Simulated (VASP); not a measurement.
# In3OF (Pm-3m) in VASP: a series of runs

Runs on In3OF. Level: PBE. Tasks: single point.

Everything below comes from runs of VASP 6.6.1. Logs are shortened: lines on timing, memory, paths and dates and some standing lists are left out, and cuts for length are marked.

## Step 1: The cell of the first run

The structure is cubic, space group Pm-3m (No. 221). The conventional cell has a = 4.400 Å, b = 4.400 Å, c = 4.400 Å, α = 90.00°, β = 90.00°, γ = 90.00°. Within 4.1 Å of F (site symmetry m-3m) lie 12 In at 3.11 Å and 8 O at 3.81 Å. Within 2.9 Å of O (site symmetry m-3m) lie 6 In at 2.20 Å. Within 2.9 Å of In (site symmetry 4/mmm) lie 2 O at 2.20 Å.

## Step 2: Single point, PBE

File INCAR:

```
SYSTEM = In3OF
PREC     = Accurate       ! precision mode
ENCUT    = 600            ! plane-wave cutoff, eV
EDIFF    = 1E-6           ! SCF threshold, eV
ISMEAR   = 0              ! smearing method
SIGMA    = 0.05           ! smearing width, eV
LREAL    = .FALSE.        ! projectors in reciprocal space
LASPH    = .TRUE.         ! aspherical terms in the spheres
NELM     = 120            ! most SCF steps
ALGO     = Normal         ! electronic algorithm
ISIF     = 2              ! what is computed and relaxed
LWAVE    = .FALSE.        ! write WAVECAR
LCHARG   = .TRUE.         ! write CHGCAR
GGA      = PE             ! functional
LELF     = .TRUE.         ! ELF
LVHAR    = .TRUE.       
NBANDS   = 34             ! bands
GGA_COMPAT= .FALSE.
```

File KPOINTS:

```
Automatic mesh
0
G
  4 4 4
  0 0 0
```

File POSCAR:

```
In3OF
1.0
    4.4000000000      0.0000000000      0.0000000000
    0.0000000000      4.4000000000      0.0000000000
    0.0000000000      0.0000000000      4.4000000000
F O In
1 1 3
Direct
    0.0000000000      0.0000000000      0.0000000000
    0.5000000000      0.5000000000      0.5000000000
    0.5000000000      0.5000000000      0.0000000000
    0.5000000000      0.0000000000      0.5000000000
    0.0000000000      0.5000000000      0.5000000000
```

Potentials or basis: VASP PAW PBE potentials, release 64 (F, O, In_d).

Command:

```console
$ cat potpaw_PBE.64/F/POTCAR potpaw_PBE.64/O/POTCAR potpaw_PBE.64/In_d/POTCAR > POTCAR
$ mpirun -np 1 vasp_std > vasp.out
```

OUTCAR:

```text
SYSTEM = In3OF
   PREC = Accurate
   ENCUT = 600
   EDIFF = 1E-6
   ISMEAR = 0
   LREAL = .FALSE.
   LASPH = .TRUE.
   NELM = 120
   ISIF = 2
   GGA = PE

 ion  position               nearest neighbor table
   1  0.000  0.000  0.000-
   2  0.500  0.500  0.500-   3 2.20   4 2.20   5 2.20   3 2.20   4 2.20   5 2.20
   3  0.500  0.500  0.000-   2 2.20   2 2.20   5 3.11   4 3.11   4 3.11   5 3.11   4 3.11   4 3.11
                             5 3.11   5 3.11
   4  0.500  0.000  0.500-   2 2.20   2 2.20   5 3.11   3 3.11   3 3.11   3 3.11   5 3.11   3 3.11
                             5 3.11   5 3.11
   5  0.000  0.500  0.500-   2 2.20   2 2.20   4 3.11   3 3.11   4 3.11   3 3.11   3 3.11   4 3.11
                             3 3.11   4 3.11

  LATTYP: Found a simple cubic cell.
 ALAT       =     4.4000000000

  Lattice vectors:

 A1 = (   4.4000000000,   0.0000000000,   0.0000000000)
 A2 = (   0.0000000000,   4.4000000000,   0.0000000000)
 A3 = (   0.0000000000,   0.0000000000,   4.4000000000)

Analysis of symmetry for initial positions (statically):
=====================================================================
 Subroutine PRICEL returns:
 Original cell was already a primitive cell.

 Routine SETGRP: Setting up the symmetry group for a
 simple cubic supercell.

 Subroutine GETGRP returns: Found 48 space group operations
 (whereof 48 operations were pure point group operations)
 out of a pool of 48 trial point group operations.

The static configuration has the point symmetry O_h .

Analysis of symmetry for dynamics (positions and initial velocities):
=====================================================================
 Subroutine PRICEL returns:
 Original cell was already a primitive cell.

 Routine SETGRP: Setting up the symmetry group for a
 simple cubic supercell.

 Subroutine GETGRP returns: Found 48 space group operations
 (whereof 48 operations were pure point group operations)
 out of a pool of 48 trial point group operations.

The dynamic configuration has the point symmetry O_h .

 Subroutine INISYM returns: Found 48 space group operations
 (whereof 48 operations are pure point group operations),
 and found     1 'primitive' translations

----------------------------------------------------------------------------------------

                                     Primitive cell

  volume of cell :      85.1840

  direct lattice vectors                    reciprocal lattice vectors
     4.400000000  0.000000000  0.000000000     0.227272727  0.000000000  0.000000000
     0.000000000  4.400000000  0.000000000     0.000000000  0.227272727  0.000000000
     0.000000000  0.000000000  4.400000000     0.000000000  0.000000000  0.227272727

  length of vectors
     4.400000000  4.400000000  4.400000000     0.227272727  0.227272727  0.227272727

  position of ions in fractional coordinates (direct lattice)
     0.000000000  0.000000000  0.000000000
     0.500000000  0.500000000  0.500000000
     0.500000000  0.500000000  0.000000000
     0.500000000  0.000000000  0.500000000
     0.000000000  0.500000000  0.500000000

  ion indices of the primitive-cell ions
   primitive index   ion index
                 1           1
                 2           2
                 3           3
                 4           4
                 5           5

----------------------------------------------------------------------------------------

 KPOINTS: Automatic mesh

Automatic generation of k-mesh.
 Grid dimensions read from file:
 generate k-points for:    4    4    4

 Generating k-lattice:

  Cartesian coordinates                     Fractional coordinates (reciprocal lattice)
     0.056818182  0.000000000  0.000000000     0.250000000  0.000000000  0.000000000
     0.000000000  0.056818182  0.000000000     0.000000000  0.250000000  0.000000000
     0.000000000  0.000000000  0.056818182     0.000000000  0.000000000  0.250000000

  Length of vectors
     0.056818182  0.056818182  0.056818182

  Shift w.r.t. Gamma in fractional coordinates (k-lattice)
     0.000000000  0.000000000  0.000000000

 Subroutine IBZKPT returns following result:
 ===========================================

 Found     10 irreducible k-points:

 Following reciprocal coordinates:
            Coordinates               Weight
  0.000000  0.000000  0.000000      1.000000
  0.250000  0.000000  0.000000      6.000000
  0.500000  0.000000  0.000000      3.000000
  0.250000  0.250000  0.000000     12.000000
  0.500000  0.250000  0.000000     12.000000
  0.500000  0.500000  0.000000      3.000000
  0.250000  0.250000  0.250000      8.000000
  0.500000  0.250000  0.250000     12.000000
  0.500000  0.500000  0.250000      6.000000
  0.500000  0.500000  0.500000      1.000000
   k-points           NKPTS =     10   k-points in BZ     NKDIM =     10   number of bands    NBANDS=     34
   number of dos      NEDOS =    301   number of ions     NIONS =      5
   total plane-waves  NPLWV =  46656
   dimension x,y,z NGX =    36 NGY =   36 NGZ =   36
   dimension x,y,z NGXF=    72 NGYF=   72 NGZF=   72
   ions per type =               1   1   3
   NGX,Y,Z   is equivalent  to a cutoff of  13.60, 13.60, 13.60 a.u.
   NGXF,Y,Z  is equivalent  to a cutoff of  27.20, 27.20, 27.20 a.u.
 SYSTEM =  In3OF
   PREC   = accura    normal or accurate (medium, high low for compatibility)
   ISTART =      0    job   : 0-new  1-cont  2-samecut
   ICHARG =      2    charge: 1-file 2-atom 10-const
   ISPIN  =      1    spin polarized calculation?
   LNONCOLLINEAR =      F non collinear calculations
   LSORBIT =      F    spin-orbit coupling
   LASPH  =      T    aspherical Exc in radial PAW
   ENCUT  =  600.0 eV  44.10 Ry    6.64 a.u.   8.79  8.79  8.79*2*pi/ulx,y,z
   NELM   =    120;   NELMIN=  2; NELMDL= -5     # of ELM steps
   EDIFF  = 0.1E-05   stopping-criterion for ELM
   LREAL  =      F    real-space projection
   EDIFFG = 0.1E-04   stopping-criterion for IOM
   NSW    =      0    number of steps for IOM
   IBRION =     -1    ionic relax: 0-MD 1-quasi-New 2-CG
   NFREE  =      0    steps in history (QN), initial steepest desc. (CG)
   ISIF   =      2    stress and relaxation
   ISYM   =      2    0-nonsym 1-usesym 2-fastsym
   POTIM  = 0.5000    time-step for ionic-motion
   TEBEG  =    0.0;   TEEND  =   0.0 temperature during run
   PSTRESS=    0.0 pullay stress
   NELECT =      52.0000    total number of electrons
   NUPDOWN=      -1.0000    fix difference up-down
   EMIN   =  10.00;   EMAX   =-10.00  energy-range for DOS
   EFERMI =   0.00;   METHOD = LEGACY
   ISMEAR =     0;   SIGMA  =   0.05  broadening in eV -4-tet -1-fermi 0-gaus
   EFERMI_NEDOS =   21; number of points for ismear=-14 and -15
   IALGO  =     38    algorithm
   IMIX   =      4    mixing-type and parameters
     AMIX     =   0.40;   BMIX     =  1.00
     AMIX_MAG =   1.60;   BMIX_MAG =  1.00
  volume/ion in A,a.u.               =      17.04       114.97
  Fermi-wavevector in a.u.,A,eV,Ry     =   1.388747  2.624352 26.240460  1.928619
  Thomas-Fermi vector in A             =   2.512844
   LORBIT       =      0    0 simple, 1 ext, 2 COOP (PROOUT), +10 PAW based schemes
   GGA     = PE    functional components
   LHFCALC =     F    Hartree Fock is set to
   AEXX    =    0.0000 exact exchange contribution
   IVDW    =     0    specifies the selected vdW correction
   LEPSILON=     F    determine dielectric tensor
   LRPA    =     F    only Hartree local field effects (RPA)
 non-spin polarized calculation
 Gauss-broadening in eV      SIGMA  =   0.05
  energy-cutoff  :      600.00
  volume of cell :       85.18
 maximum number of plane-waves:      2897
 NGX is ok and might be reduce to    36
   NGX = 17   NGY = 17   NGZ = 17

 number of electron      51.9999955 magnetization

 Free energy of the ion-electron system (eV)
  ---------------------------------------------------
  ext. energy  EPLUGINS =         0.00000000
  ---------------------------------------------------
  free energy    TOTEN  =       -15.12388609 eV

  energy without entropy =      -15.11922444  energy(sigma->0) =      -15.12155526

 E-fermi :   7.8225     XC(G=0): -10.7713

 val. band max:        7.7998329734   @ k =   0.5000   0.5000   0.2500
 cond. band min:       7.8934853540   @ k =   0.5000   0.5000   0.0000
 fundamental gap:      0.0936523806
 Fermi energy:         7.8224552694

 k-point     1 :       0.0000    0.0000    0.0000
  band No.  band energies     occupation
      1     -14.4427      2.00000
      2     -13.3258      2.00000
      3      -7.3393      2.00000
      4      -7.3393      2.00000
      5      -7.3393      2.00000
      6      -7.0767      2.00000
[... 26 lines left out ...]
     33      17.0718      0.00000
     34      17.0718      0.00000

 k-point     2 :       0.2500    0.0000    0.0000
  band No.  band energies     occupation
      1     -14.4352      2.00000
      2     -13.2010      2.00000
      3      -7.3227      2.00000
      4      -7.2412      2.00000
      5      -7.2412      2.00000
      6      -7.0635      2.00000
[... 26 lines left out ...]
     33      17.1591      0.00000
     34      17.3597      0.00000

 k-point     3 :       0.5000    0.0000    0.0000
  band No.  band energies     occupation
      1     -14.4280      2.00000
      2     -13.0656      2.00000
      3      -7.3049      2.00000
      4      -7.1628      2.00000
      5      -7.0482      2.00000
      6      -6.9917      2.00000
[... 26 lines left out ...]
     33      14.1188      0.00000
     34      17.9553      0.00000
[... 186 lines left out ...]
 k-point     9 :       0.5000    0.5000    0.2500
  band No.  band energies     occupation
      1     -14.4212      2.00000
      2     -12.6268      2.00000
      3      -7.4389      2.00000
      4      -7.4389      2.00000
      5      -7.2789      2.00000
      6      -7.0535      2.00000
[... 26 lines left out ...]
     33      15.9473      0.00000
     34      16.3756      0.00000

 k-point    10 :       0.5000    0.5000    0.5000
  band No.  band energies     occupation
      1     -14.4207      2.00000
      2     -12.4594      2.00000
      3      -7.5130      2.00000
      4      -7.5130      2.00000
      5      -7.5130      2.00000
      6      -7.0734      2.00000
[... 26 lines left out ...]
     33      17.0326      0.00000
     34      19.1156      0.00000

------------------------ aborting loop because EDIFF is reached ----------------------------------------

  FORCE on cell =-STRESS in cart. coord.  units (eV):
  Direction    XX          YY          ZZ          XY          YZ          ZX
  --------------------------------------------------------------------------------------
  -------------------------------------------------------------------------------------
  Total       13.6817019     13.6817019     13.6817019      0.0000000      0.0000000     -0.0000000
  in kB      257.3313372    257.3313372    257.3313372      0.0000000      0.0000000     -0.0000000
  external PRESSURE =     257.3313372 kB  Pullay stress =       0.0000000 kB

 VOLUME and BASIS-vectors are now :
 -----------------------------------------------------------------------------
  energy-cutoff  :      600.00
  volume of cell :       85.18
      direct lattice vectors                 reciprocal lattice vectors
     4.400000000  0.000000000  0.000000000     0.227272727  0.000000000  0.000000000
     0.000000000  4.400000000  0.000000000     0.000000000  0.227272727  0.000000000
     0.000000000  0.000000000  4.400000000     0.000000000  0.000000000  0.227272727

 POSITION                                       TOTAL-FORCE (eV/Angst)
 -----------------------------------------------------------------------------------
      0.00000      0.00000      0.00000         0.000000      0.000000      0.000000
      2.20000      2.20000      2.20000         0.000000      0.000000      0.000000
      2.20000      2.20000      0.00000         0.000000      0.000000      0.000000
      2.20000      0.00000      2.20000         0.000000      0.000000      0.000000
      0.00000      2.20000      2.20000         0.000000      0.000000      0.000000
 -----------------------------------------------------------------------------------
    total drift:                                0.000000      0.000000      0.000000

  FREE ENERGIE OF THE ION-ELECTRON SYSTEM (eV)
  ---------------------------------------------------
  free  energy   TOTEN  =       -15.1238860880 eV

  energy  without entropy=      -15.1192244410  energy(sigma->0) =      -15.12155526
```

It took 25 s on 1 thread of Intel Xeon 8481C, shared host; peak memory 0.21 GiB.

Results:

* Free energy: -15.1239 eV
* Pressure: 25.7 GPa
* Band gap on the k mesh: zero (bands 26 and 27 overlap by 0.09 eV)

Caveat: the cell stands under pressure; spin-orbit coupling is left out, which moves the levels of the heavy elements.

## Step 3: Single point, PBE

This run uses another cell than the first one, of 24.54 Å³/atom.

File INCAR:

```
ALGO = Normal
EDIFF = 1E-6
ENCUT = 600
GGA = PE
GGA_COMPAT = F
ISIF = 2
ISMEAR = 0
LASPH = T
LCHARG = F
LREAL = F
LWAVE = F
NBANDS = 34
NELM = 120
PREC = Accurate
SIGMA = 0.05
```

File KPOINTS:

```
k-points
0
Gamma
  4 4 4
```

POSCAR, as its differences from that of step 2:

```diff
@@ -2,5 +2,5 @@
 1.0
-    4.4000000000      0.0000000000      0.0000000000
-    0.0000000000      4.4000000000      0.0000000000
-    0.0000000000      0.0000000000      4.4000000000
+    4.9692462563      0.0000000000      0.0000000000
+    0.0000000000      4.9692462563      0.0000000000
+    0.0000000000      0.0000000000      4.9692462563
 F O In
```

Potentials or basis: VASP PAW PBE potentials, release 64 (F, O, In_d).

Command:

```console
$ cat potpaw_PBE.64/F/POTCAR potpaw_PBE.64/O/POTCAR potpaw_PBE.64/In_d/POTCAR > POTCAR
$ mpirun -np 1 vasp_std > vasp.out
```

It took 57 s on 1 thread of Intel Xeon 8481C, shared host; peak memory 0.27 GiB.

It converged, with:

- Free energy: -17.1840 eV
- Pressure: -0.4 GPa
- Band gap on the k mesh: zero (bands 26 and 27 overlap by 0.11 eV)

Levels at points of the mesh, in eV from the Fermi level:
```
           k point  band 24  band 25  band 26  band 27  band 28  band 29
(0.00, 0.00, 0.00)    -2.53    -1.96    -1.96     2.42     2.42     2.42
(0.50, 0.00, 0.00)    -2.05    -1.66    -0.60     2.57     2.81     2.81
(0.50, 0.50, 0.00)    -2.49    -0.71    -0.03    -0.03     2.69     2.69
(0.50, 0.50, 0.50)     0.08     0.08     0.08     0.26     0.26     0.26
```

Caveat: spin-orbit coupling is left out, which moves the levels of the heavy elements.

## Step 4: Single point, PBE

This run uses another cell than the first one, of 20.69 Å³/atom.

File INCAR:

```
SYSTEM = In3OF
ALGO     = Normal         ! electronic algorithm
EDIFF    = 1E-6           ! SCF threshold, eV
ENCUT    = 600            ! plane-wave cutoff, eV
GGA      = PE             ! functional
GGA_COMPAT= .False.      
ISIF     = 2              ! what is computed and relaxed
ISMEAR   = 0              ! smearing method
LASPH    = .True.         ! aspherical terms in the spheres
LCHARG   = .False.        ! write CHGCAR
LREAL    = .False.        ! projectors in reciprocal space
LWAVE    = .False.        ! write WAVECAR
NBANDS   = 34             ! bands
NELM     = 120            ! most SCF steps
PREC     = Accurate       ! precision mode
SIGMA    = 0.05           ! smearing width, eV
```

File KPOINTS:

```
k-points
0
Gamma
  4 4 4
  0 0 0
```

POSCAR, as its differences from that of step 3:

```diff
@@ -2,5 +2,5 @@
 1.0
-    4.9692462563      0.0000000000      0.0000000000
-    0.0000000000      4.9692462563      0.0000000000
-    0.0000000000      0.0000000000      4.9692462563
+    4.6940218229      0.0000000000      0.0000000000
+    0.0000000000      4.6940218229      0.0000000000
+    0.0000000000      0.0000000000      4.6940218229
 F O In
```

Command:

```console
$ cat potpaw_PBE.64/F/POTCAR potpaw_PBE.64/O/POTCAR potpaw_PBE.64/In_d/POTCAR > POTCAR
$ mpirun -np 1 vasp_std > vasp.out
```

Wall time 37 s (1 thread of Intel Xeon 8481C, shared host); peak memory 0.25 GiB.

The run converged. Its results:

* Free energy: -16.8362 eV
* Pressure: 7.1 GPa
* Band gap on the k mesh: zero (bands 26 and 27 overlap by 0.01 eV)

Levels at points of the mesh, in eV from the Fermi level:
```tsv
k point	band 23	band 24	band 25	band 26	band 27	band 28	band 29	band 30
(0.00, 0.00, 0.00)	-3.19	-3.19	-1.67	-1.67	2.47	2.47	2.47	4.96
(0.50, 0.00, 0.00)	-3.20	-2.38	-1.22	-0.90	2.51	2.92	2.92	3.02
(0.50, 0.50, 0.00)	-3.18	-3.11	-1.26	-0.01	-0.01	2.72	2.72	4.23
(0.50, 0.50, 0.50)	-3.77	0.00	0.00	0.00	0.22	0.22	0.22	1.57
```

Caveat: the cell stands under pressure; spin-orbit coupling is left out, which moves the levels of the heavy elements.

## Step 5: Overview

```csv
cell,gap on the mesh (eV),pressure (GPa)
"a = 4.400 Å, 5 atoms",none,25.7
"a = 4.969 Å, 5 atoms",none,-0.4
"a = 4.694 Å, 5 atoms",none,7.1
```

Alike in all rows: task single point; level PBE; potentials or basis VASP PAW PBE potentials, release 64 (F, O, In_d); no spin polarisation; k mesh 4 × 4 × 4; cutoff (eV) 600; smearing gaussian 0.05 eV.

Caveats: spin-orbit coupling is left out, which moves the levels of the heavy elements; the cell stands under pressure (at least some runs).

Total energies depend on the potentials used, so only differences within one code and one set of settings carry meaning.

The gap in the log of VASP goes by the Fermi energy; the results here count the filled bands.